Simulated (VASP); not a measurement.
Here is a VASP 6.6.1 calculation.

INCAR

```
SYSTEM = Al5As
PREC = Accurate ; ENCUT = 500
EDIFF = 1E-6 ; ISMEAR = 0
SIGMA = 0.2 ; LREAL = .FALSE.
LASPH = .TRUE. ; NELM = 120
ALGO = Normal ; ISIF = 2
LWAVE = .FALSE. ; LCHARG = .FALSE.
GGA = PE ; NBANDS = 19
GGA_COMPAT = .FALSE.
```

Contents of KPOINTS:

```
Automatic mesh
0
G
  5 3 3
  0 0 0
```

POSCAR

```
Al5As
1.0
    2.7274148662      0.0000000000      0.0000000000
    0.0000000000      5.2464467837      0.0000000000
    0.0000000000      0.0000000000      9.6812818850
Al As
5 1
Direct
    0.5000000000      0.7435427982      0.2512639392
    0.5000000000      0.2564572018      0.7487360608
    0.5000000000      0.7435427982      0.7487360608
    0.5000000000      0.2564572018      0.2512639392
    0.5000000000      0.5000000000      0.0000000000
    0.5000000000      0.0000000000      0.5000000000
```

Potentials or basis: VASP PAW PBE potentials, release 64 (Al, As).

Run with:

```bash
$ cat potpaw_PBE.64/Al/POTCAR potpaw_PBE.64/As/POTCAR > POTCAR
$ mpirun -np 1 vasp_std > vasp.out
```

(1) What does it give for the pressure?

(2) Predict the band gap on the k mesh.

(3) Estimate the largest force.

Results:

(1) -0.1 GPa.

(2) zero (bands 10 and 11 overlap by 1.58 eV).

(3) 0.057 eV/Å.

Caveat: the k points lie up to 0.46 Å⁻¹ apart, too coarse for converged energies and pressures of a metal.

Time and hardware: the PBE single point behind this (6 atoms in its input) needed 28 s of wall time on one MPI rank of Intel Xeon 8481C. The host was shared, so the time is rough.
